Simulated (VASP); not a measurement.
Write the native input for VASP 6.6.1 that does the following.

* Task: single point
* Functional: LDA
* Potentials or basis: VASP PAW LDA potentials, release 64 (Cd, Se)
* Cutoff: 500 eV
* k mesh: 7 × 7 × 4
* Occupations: fermi-dirac, width 0.01 eV
* Spin: no spin polarisation
* Dipole correction: no
* Further INCAR settings: ALGO = Normal; EDIFF = 1e-06; NBANDS = 26

The structure of CdSe lies in POSCAR:

```
CdSe
1.0
    4.3402366643      0.0000000000      0.0000000000
   -2.1701183321      3.7587552097      0.0000000000
    0.0000000000      0.0000000000      7.0778382079
Cd Se
2 2
Direct
    0.6739208957      0.3257838223      0.4986796005
    0.3257838227      0.6739208957      0.9986796006
    0.6619618997      0.3383333821      0.8771803999
    0.3383333825      0.6619618997      0.3771803998
```

One way to write it, as run:

INCAR

```
SYSTEM = CdSe
PREC = Accurate
ENCUT = 500
EDIFF = 1E-6
ISMEAR = -1
SIGMA = 0.01
LREAL = .FALSE.
LASPH = .TRUE.
NELM = 120
ALGO = Normal
ISIF = 2
LWAVE = .FALSE.
LCHARG = .FALSE.
NBANDS = 26
GGA_COMPAT = .FALSE.
```

KPOINTS

```
Automatic mesh
0
G
  7 7 4
  0 0 0
```

Potentials or basis: VASP PAW LDA potentials, release 64 (Cd, Se).

Launch:

```sh
$ cat potpaw_LDA.64/Cd/POTCAR potpaw_LDA.64/Se/POTCAR > POTCAR
$ mpirun -np 1 vasp_std > vasp.out
```

It gave:

The pressure is -2.7 GPa. The largest force is 0.114 eV/Å and the band gap on the k mesh is 0.36 eV.

Caveat: semilocal functionals underestimate gaps, and a narrow one can read as zero.

It took 3 min on 1 thread of Intel Xeon 8259CL (shared host), peak memory 0.28 GiB.
